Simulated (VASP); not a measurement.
# CsBr (Pm-3m) in VASP: notebook

CsBr is run at these levels: PBEsol; tasks: single point, relaxation of cell and atoms.

All numbers are computed with VASP 6.6.1; they aren't measurements. Logs are shortened: lines on timing, memory, paths and dates and some standing lists are left out, and cuts for length are marked.

## 1. The cell of the first run

Symmetry: Pm-3m, No. 221, cubic system. Conventional cell: a = 4.240 Å, b = 4.240 Å, c = 4.240 Å, α = 90.00°, β = 90.00°, γ = 90.00°. Cs (site symmetry m-3m) has 8 Br at 3.67 Å and 6 Cs at 4.24 Å within 4.8 Å. Br (site symmetry m-3m) has 8 Cs at 3.67 Å and 6 Br at 4.24 Å within 4.8 Å.

## 2. Single point, PBEsol

File INCAR:

```
PREC     = Accurate       # precision mode
ENCUT    = 500            # plane-wave cutoff, eV
EDIFF    = 1E-6           # SCF threshold, eV
ISMEAR   = -1             # smearing method
SIGMA    = 0.1            # smearing width, eV
LREAL    = F              # projectors in reciprocal space
LASPH    = T              # aspherical terms in the spheres
NELM     = 120            # most SCF steps
ALGO     = Normal         # electronic algorithm
ISIF     = 2              # what is computed and relaxed
LWAVE    = F              # write WAVECAR
LCHARG   = T              # write CHGCAR
GGA      = PS             # functional
LELF     = T              # ELF
LVHAR    = T            
NBANDS   = 15             # bands
GGA_COMPAT= F
```

File KPOINTS:

```
Automatic mesh
0
Gamma
  12 12 12
```

File POSCAR:

```
CsBr
1.0
    4.2401757303      0.0000000000      0.0000000000
    0.0000000000      4.2401757303      0.0000000000
    0.0000000000      0.0000000000      4.2401757303
Cs Br
1 1
Direct
    0.0000000000      0.0000000000      0.0000000000
    0.5000000000      0.5000000000      0.5000000000
```

Potentials or basis: VASP PAW PBE potentials, release 64 (Cs_sv, Br).

Launch:

```bash
cat potpaw_PBE.64/Cs_sv/POTCAR potpaw_PBE.64/Br/POTCAR > POTCAR
mpirun -np 1 vasp_std > vasp.out
```

OUTCAR:

```text
PREC = Accurate
   ENCUT = 500
   EDIFF = 1E-6
   ISMEAR = -1
   LREAL = F
   LASPH = T
   NELM = 120
   ISIF = 2
   GGA = PS

 ion  position               nearest neighbor table
   1  0.000  0.000  0.000-
   2  0.500  0.500  0.500-

  LATTYP: Found a simple cubic cell.
 ALAT       =     4.2401757303

  Lattice vectors:

 A1 = (   4.2401757303,   0.0000000000,   0.0000000000)
 A2 = (   0.0000000000,   4.2401757303,   0.0000000000)
 A3 = (   0.0000000000,   0.0000000000,   4.2401757303)

Analysis of symmetry for initial positions (statically):
=====================================================================
 Subroutine PRICEL returns:
 Original cell was already a primitive cell.

 Routine SETGRP: Setting up the symmetry group for a
 simple cubic supercell.

 Subroutine GETGRP returns: Found 48 space group operations
 (whereof 48 operations were pure point group operations)
 out of a pool of 48 trial point group operations.

The static configuration has the point symmetry O_h .

Analysis of symmetry for dynamics (positions and initial velocities):
=====================================================================
 Subroutine PRICEL returns:
 Original cell was already a primitive cell.

 Routine SETGRP: Setting up the symmetry group for a
 simple cubic supercell.

 Subroutine GETGRP returns: Found 48 space group operations
 (whereof 48 operations were pure point group operations)
 out of a pool of 48 trial point group operations.

The dynamic configuration has the point symmetry O_h .

 Subroutine INISYM returns: Found 48 space group operations
 (whereof 48 operations are pure point group operations),
 and found     1 'primitive' translations

----------------------------------------------------------------------------------------

                                     Primitive cell

  volume of cell :      76.2345

  direct lattice vectors                    reciprocal lattice vectors
     4.240175730  0.000000000  0.000000000     0.235839282  0.000000000  0.000000000
     0.000000000  4.240175730  0.000000000     0.000000000  0.235839282  0.000000000
     0.000000000  0.000000000  4.240175730     0.000000000  0.000000000  0.235839282

  length of vectors
     4.240175730  4.240175730  4.240175730     0.235839282  0.235839282  0.235839282

  position of ions in fractional coordinates (direct lattice)
     0.000000000  0.000000000  0.000000000
     0.500000000  0.500000000  0.500000000

  ion indices of the primitive-cell ions
   primitive index   ion index
                 1           1
                 2           2

----------------------------------------------------------------------------------------

 KPOINTS: Automatic mesh

Automatic generation of k-mesh.
 Grid dimensions read from file:
 generate k-points for:   12   12   12

 Generating k-lattice:

  Cartesian coordinates                     Fractional coordinates (reciprocal lattice)
     0.019653274  0.000000000  0.000000000     0.083333333  0.000000000  0.000000000
     0.000000000  0.019653274  0.000000000     0.000000000  0.083333333  0.000000000
     0.000000000  0.000000000  0.019653274     0.000000000  0.000000000  0.083333333

  Length of vectors
     0.019653274  0.019653274  0.019653274

  Shift w.r.t. Gamma in fractional coordinates (k-lattice)
     0.000000000  0.000000000  0.000000000

 Subroutine IBZKPT returns following result:
 ===========================================

 Found     84 irreducible k-points:

 Following reciprocal coordinates:
            Coordinates               Weight
  0.000000  0.000000  0.000000      1.000000
  0.083333  0.000000  0.000000      6.000000
  0.166667  0.000000  0.000000      6.000000
  0.250000  0.000000  0.000000      6.000000
  0.333333  0.000000  0.000000      6.000000
  0.416667  0.000000  0.000000      6.000000
[... 16 lines left out ...]
  0.333333  0.333333  0.000000     12.000000
  0.416667  0.333333  0.000000     24.000000
 [... further k-points ...]
   k-points           NKPTS =     84   k-points in BZ     NKDIM =     84   number of bands    NBANDS=     15
   number of dos      NEDOS =    301   number of ions     NIONS =      2
   total plane-waves  NPLWV =  32768
   dimension x,y,z NGX =    32 NGY =   32 NGZ =   32
   dimension x,y,z NGXF=    64 NGYF=   64 NGZF=   64
   ions per type =               1   1
   NGX,Y,Z   is equivalent  to a cutoff of  12.55, 12.55, 12.55 a.u.
   NGXF,Y,Z  is equivalent  to a cutoff of  25.09, 25.09, 25.09 a.u.
 SYSTEM =  unknown system
   PREC   = accura    normal or accurate (medium, high low for compatibility)
   ISTART =      0    job   : 0-new  1-cont  2-samecut
   ICHARG =      2    charge: 1-file 2-atom 10-const
   ISPIN  =      1    spin polarized calculation?
   LNONCOLLINEAR =      F non collinear calculations
   LSORBIT =      F    spin-orbit coupling
   LASPH  =      T    aspherical Exc in radial PAW
   ENCUT  =  500.0 eV  36.75 Ry    6.06 a.u.   7.73  7.73  7.73*2*pi/ulx,y,z
   NELM   =    120;   NELMIN=  2; NELMDL= -5     # of ELM steps
   EDIFF  = 0.1E-05   stopping-criterion for ELM
   LREAL  =      F    real-space projection
   EDIFFG = 0.1E-04   stopping-criterion for IOM
   NSW    =      0    number of steps for IOM
   IBRION =     -1    ionic relax: 0-MD 1-quasi-New 2-CG
   NFREE  =      0    steps in history (QN), initial steepest desc. (CG)
   ISIF   =      2    stress and relaxation
   ISYM   =      2    0-nonsym 1-usesym 2-fastsym
   POTIM  = 0.5000    time-step for ionic-motion
   TEBEG  =    0.0;   TEEND  =   0.0 temperature during run
   PSTRESS=    0.0 pullay stress
   NELECT =      16.0000    total number of electrons
   NUPDOWN=      -1.0000    fix difference up-down
   EMIN   =  10.00;   EMAX   =-10.00  energy-range for DOS
   EFERMI =   0.00;   METHOD = LEGACY
   ISMEAR =    -1;   SIGMA  =   0.10  broadening in eV -4-tet -1-fermi 0-gaus
   EFERMI_NEDOS =   21; number of points for ismear=-14 and -15
   IALGO  =     38    algorithm
   IMIX   =      4    mixing-type and parameters
     AMIX     =   0.40;   BMIX     =  1.00
     AMIX_MAG =   1.60;   BMIX_MAG =  1.00
  volume/ion in A,a.u.               =      38.12       257.23
  Fermi-wavevector in a.u.,A,eV,Ry     =   0.972891  1.838498 12.878151  0.946517
  Thomas-Fermi vector in A             =   2.103227
   LORBIT       =      0    0 simple, 1 ext, 2 COOP (PROOUT), +10 PAW based schemes
   GGA     = PS    functional components
   LHFCALC =     F    Hartree Fock is set to
   AEXX    =    0.0000 exact exchange contribution
   IVDW    =     0    specifies the selected vdW correction
   LEPSILON=     F    determine dielectric tensor
   LRPA    =     F    only Hartree local field effects (RPA)
 non-spin polarized calculation
  energy-cutoff  :      500.00
  volume of cell :       76.23
 maximum number of plane-waves:      1956
 NGX is ok and might be reduce to    32

 number of electron      15.9999996 magnetization

 Free energy of the ion-electron system (eV)
  ---------------------------------------------------
  ext. energy  EPLUGINS =         0.00000000
  ---------------------------------------------------
  free energy    TOTEN  =        -6.34714542 eV

  energy without entropy =       -6.34714542  energy(sigma->0) =       -6.34714542

 E-fermi :   2.0587     XC(G=0):  -8.4254

 val. band max:       -0.2396784531   @ k =   0.0000   0.0000   0.0000
 cond. band min:       4.2026734097   @ k =   0.0000   0.0000   0.0000
 fundamental gap:      4.4423518628
 Fermi energy:         2.0587190041

 k-point     1 :       0.0000    0.0000    0.0000
  band No.  band energies     occupation
      1     -19.9580      2.00000
      2     -12.6734      2.00000
      3      -6.5193      2.00000
      4      -6.5193      2.00000
      5      -6.5193      2.00000
      6      -0.2397      2.00000
      7      -0.2397      2.00000
      8      -0.2397      2.00000
      9       4.2027      0.00000
     10       4.5112      0.00000
     11       4.5112      0.00000
     12       8.9573      0.00000
     13       8.9573      0.00000
     14       8.9573      0.00000
     15      11.9095      0.00000

 k-point     2 :       0.0833    0.0000    0.0000
  band No.  band energies     occupation
      1     -19.9538      2.00000
      2     -12.6748      2.00000
      3      -6.5513      2.00000
      4      -6.5112      2.00000
      5      -6.5112      2.00000
      6      -0.3722      2.00000
      7      -0.2556      2.00000
      8      -0.2556      2.00000
      9       4.3935      0.00000
     10       4.5584      0.00000
     11       4.6825      0.00000
     12       8.9067      0.00000
     13       8.9067      0.00000
     14       8.9961      0.00000
     15      11.3703      0.00000

 k-point     3 :       0.1667    0.0000    0.0000
  band No.  band energies     occupation
      1     -19.9423      2.00000
      2     -12.6791      2.00000
      3      -6.6354      2.00000
      4      -6.4888      2.00000
      5      -6.4888      2.00000
      6      -0.6940      2.00000
      7      -0.2998      2.00000
      8      -0.2998      2.00000
      9       4.6975      0.00000
     10       4.8952      0.00000
     11       5.1618      0.00000
     12       8.7976      0.00000
     13       8.7976      0.00000
     14       9.1085      0.00000
     15      10.4368      0.00000

 k-point     4 :       0.2500    0.0000    0.0000
  band No.  band energies     occupation
      1     -19.9265      2.00000
      2     -12.6856      2.00000
      3      -6.7428      2.00000
      4      -6.4578      2.00000
      5      -6.4578      2.00000
      6      -1.0689      2.00000
      7      -0.3615      2.00000
      8      -0.3615      2.00000
      9       4.9184      0.00000
     10       5.5764      0.00000
     11       5.8533      0.00000
     12       8.7071      0.00000
     13       8.7071      0.00000
     14       9.2813      0.00000
     15       9.5242      0.00000
[... 307 lines left out ...]
 k-point    22 :       0.5000    0.2500    0.0000
  band No.  band energies     occupation
      1     -19.8680      2.00000
      2     -12.6340      2.00000
      3      -7.0567      2.00000
      4      -6.8213      2.00000
      5      -6.3565      2.00000
      6      -1.2467      2.00000
      7      -0.6935      2.00000
      8      -0.3769      2.00000
      9       5.5272      0.00000
     10       5.9937      0.00000
     11       7.6848      0.00000
     12       7.7217      0.00000
     13       7.7893      0.00000
     14       9.2936      0.00000
     15      10.5075      0.00000

 k-point    23 :       0.3333    0.3333    0.0000
  band No.  band energies     occupation
      1     -19.8687      2.00000
      2     -12.6230      2.00000
      3      -7.0323      2.00000
      4      -6.8963      2.00000
      5      -6.3601      2.00000
      6      -1.0921      2.00000
      7      -0.7296      2.00000
      8      -0.3439      2.00000
      9       5.3348      0.00000
     10       5.7991      0.00000
     11       7.3008      0.00000
     12       7.9809      0.00000
     13       8.0768      0.00000
     14       8.9393      0.00000
     15      10.2827      0.00000

 k-point    24 :       0.4167    0.3333    0.0000
  band No.  band energies     occupation
      1     -19.8584      2.00000
      2     -12.6058      2.00000
      3      -7.0952      2.00000
      4      -6.9822      2.00000
      5      -6.3437      2.00000
      6      -1.0521      2.00000
      7      -0.7643      2.00000
      8      -0.3245      2.00000
      9       5.2455      0.00000
     10       5.6241      0.00000
     11       7.2135      0.00000
     12       7.5706      0.00000
     13       8.5579      0.00000
     14       9.6188      0.00000
     15      10.5725      0.00000

 [... further k-points ...]

------------------------ aborting loop because EDIFF is reached ----------------------------------------

  FORCE on cell =-STRESS in cart. coord.  units (eV):
  Direction    XX          YY          ZZ          XY          YZ          ZX
  --------------------------------------------------------------------------------------
  -------------------------------------------------------------------------------------
  Total        0.0390669      0.0390669      0.0390669      0.0000000      0.0000000     -0.0000000
  in kB        0.8210469      0.8210469      0.8210469      0.0000000      0.0000000     -0.0000000
  external PRESSURE =       0.8210469 kB  Pullay stress =       0.0000000 kB

 VOLUME and BASIS-vectors are now :
 -----------------------------------------------------------------------------
  energy-cutoff  :      500.00
  volume of cell :       76.23
      direct lattice vectors                 reciprocal lattice vectors
     4.240175730  0.000000000  0.000000000     0.235839282  0.000000000  0.000000000
     0.000000000  4.240175730  0.000000000     0.000000000  0.235839282  0.000000000
     0.000000000  0.000000000  4.240175730     0.000000000  0.000000000  0.235839282

 POSITION                                       TOTAL-FORCE (eV/Angst)
 -----------------------------------------------------------------------------------
      0.00000      0.00000      0.00000         0.000000      0.000000      0.000000
      2.12009      2.12009      2.12009         0.000000      0.000000      0.000000
 -----------------------------------------------------------------------------------
    total drift:                                0.000000      0.000000     -0.000000

  FREE ENERGIE OF THE ION-ELECTRON SYSTEM (eV)
  ---------------------------------------------------
  free  energy   TOTEN  =        -6.3471454183 eV

  energy  without entropy=       -6.3471454182  energy(sigma->0) =       -6.34714542
```

Run time: 60 s. Hardware: 1 thread of Oxide Virtual Turin-like, shared host; peak memory 0.2 GiB.

Results:

| Property | Result |
| --- | --- |
| Free energy | -6.3471 eV |
| Pressure | 0.1 GPa |
| Band gap on the k mesh | 4.44 eV |

Caveat: the PAW data sets were made with another functional, which shifts forces and pressure a little; spin-orbit coupling is left out, which moves the levels of the heavy elements.

## 3. Relaxation of cell and atoms, PBEsol

This run uses another cell than the first one, of 39.37 Å³/atom.

File INCAR:

```
ALGO = Normal ; EDIFF = 1E-7
EDIFFG = -0.002 ; ENCUT = 500
GGA = PS ; GGA_COMPAT = False
IBRION = 2 ; ISIF = 3
ISMEAR = -1 ; LASPH = True
LCHARG = False ; LREAL = False
LWAVE = False ; NELM = 120
NELMIN = 4 ; NSW = 100
PREC = Accurate ; SIGMA = 0.1
```

File KPOINTS:

```
k-points
0
Gamma
  12 12 12
```

File POSCAR:

```
CsBr
1.0
    4.2860000000      0.0000000000      0.0000000000
    0.0000000000      4.2860000000      0.0000000000
    0.0000000000      0.0000000000      4.2860000000
Cs Br
1 1
Direct
    0.0000000000      0.0000000000      0.0000000000
    0.5000000000      0.5000000000      0.5000000000
```

Potentials or basis: VASP PAW PBE potentials, release 64 (Cs_sv, Br).

Launch:

```bash
cat potpaw_PBE.64/Cs_sv/POTCAR potpaw_PBE.64/Br/POTCAR > POTCAR
mpirun -np 1 vasp_std > vasp.out
```

OUTCAR:

```text
EDIFF = 1E-7
   EDIFFG = -0.002
   ENCUT = 500
   GGA = PS
   IBRION = 2
   ISIF = 3
   ISMEAR = -1
   LASPH = True
   LREAL = False
   NELM = 120
   NELMIN = 4
   NSW = 100
   PREC = Accurate

 ion  position               nearest neighbor table
   1  0.000  0.000  0.000-
   2  0.500  0.500  0.500-

  LATTYP: Found a simple cubic cell.
 ALAT       =     4.2860000000

  Lattice vectors:

 A1 = (   4.2860000000,   0.0000000000,   0.0000000000)
 A2 = (   0.0000000000,   4.2860000000,   0.0000000000)
 A3 = (   0.0000000000,   0.0000000000,   4.2860000000)

Analysis of symmetry for initial positions (statically):
=====================================================================
 Subroutine PRICEL returns:
 Original cell was already a primitive cell.

[... 300 lines left out ...]
      4      -6.5556      2.00000
      5      -6.5556      2.00000
      6      -0.2689      2.00000
      7      -0.2689      2.00000
      8      -0.2689      2.00000
      9       4.1541      0.00000
     10       4.4909      0.00000
     11       4.4909      0.00000
     12       8.9133      0.00000
[... 331 lines left out ...]
 k-point    24 :       0.4167    0.3333    0.0000
  band No.  band energies     occupation
      1     -19.8946      2.00000
      2     -12.6267      2.00000
      3      -7.1229      2.00000
      4      -7.0118      2.00000
      5      -6.3834      2.00000
      6      -1.0756      2.00000
      7      -0.7908      2.00000
      8      -0.3504      2.00000
      9       5.2134      0.00000
     10       5.5898      0.00000
     11       7.1801      0.00000
     12       7.5342      0.00000

 [... further k-points ...]

------------------------ aborting loop because EDIFF is reached ----------------------------------------

  FORCE on cell =-STRESS in cart. coord.  units (eV):
  Direction    XX          YY          ZZ          XY          YZ          ZX
  --------------------------------------------------------------------------------------
  -------------------------------------------------------------------------------------
  Total       -0.0004397     -0.0004397     -0.0004397     -0.0000000      0.0000000      0.0000000
  in kB       -0.0091923     -0.0091923     -0.0091923     -0.0000000      0.0000000      0.0000000
  external PRESSURE =      -0.0091923 kB  Pullay stress =       0.0000000 kB
[... 17 lines left out ...]
  FREE ENERGIE OF THE ION-ELECTRON SYSTEM (eV)
  ---------------------------------------------------
  free  energy   TOTEN  =        -6.3474800149 eV

  energy  without entropy=       -6.3474800147  energy(sigma->0) =       -6.34748001

 reached required accuracy - stopping structural energy minimisation
```

Wall time 2.1 min (1 thread of Oxide Virtual Turin-like, shared host); peak memory 0.2 GiB.

Results:

```
Free energy                           : -6.3475 eV
Relaxed volume                        : 38.32 Å³/atom
Relaxed cell                          : a = 4.248 Å, b = 4.248 Å, c = 4.248 Å, α = 90.00°, β = 90.00°, γ = 90.00°
Space group after relaxing (to 0.1 Å) : Pm-3m (No. 221)
Energy gained by relaxing             : 1.3 meV/atom
Ionic steps                           : 4
Pressure after relaxing               : 0.0 GPa
Band gap on the k mesh                : 4.42 eV
```

Step by step:
```tsv
step	energy change (eV)	largest force (eV/Å)	pressure (GPa)	volume (Å³)
1	0.0000	0.0000	-0.40	78.73
2	-0.0021	0.0000	-0.19	77.63
3	-0.0027	0.0000	-0.02	76.75
4	-0.0027	0.0000	0.00	76.64
```

Final structure:
```yaml
crystal:
  lattice:
    - [4.24771, 0.00000, 0.00000]
    - [0.00000, 4.24771, 0.00000]
    - [0.00000, 0.00000, 4.24771]
  atoms:
    - { symbol: Cs, position: [0.00000, 0.00000, 0.00000] }
    - { symbol: Br, position: [0.50000, 0.50000, 0.50000] }
```

Levels at points of the mesh, in eV from the valence-band top:
| k point | band 6 | band 7 | band 8 | band 9 | band 10 | band 11 |
| --- | --- | --- | --- | --- | --- | --- |
| (0.00, 0.00, 0.00) | 0.00 | 0.00 | 0.00 | 4.42 | 4.76 | 4.76 |
| (0.50, 0.00, 0.00) | -1.43 | -0.24 | -0.24 | 5.83 | 7.33 | 7.75 |
| (0.50, 0.50, 0.00) | -0.60 | -0.60 | -0.01 | 5.15 | 5.39 | 7.18 |
| (0.50, 0.50, 0.50) | -1.29 | -1.29 | -1.29 | 8.39 | 8.39 | 8.39 |

Caveat: the PAW data sets were made with another functional, which shifts forces and pressure a little; spin-orbit coupling is left out, which moves the levels of the heavy elements. A k mesh can miss the band edges.
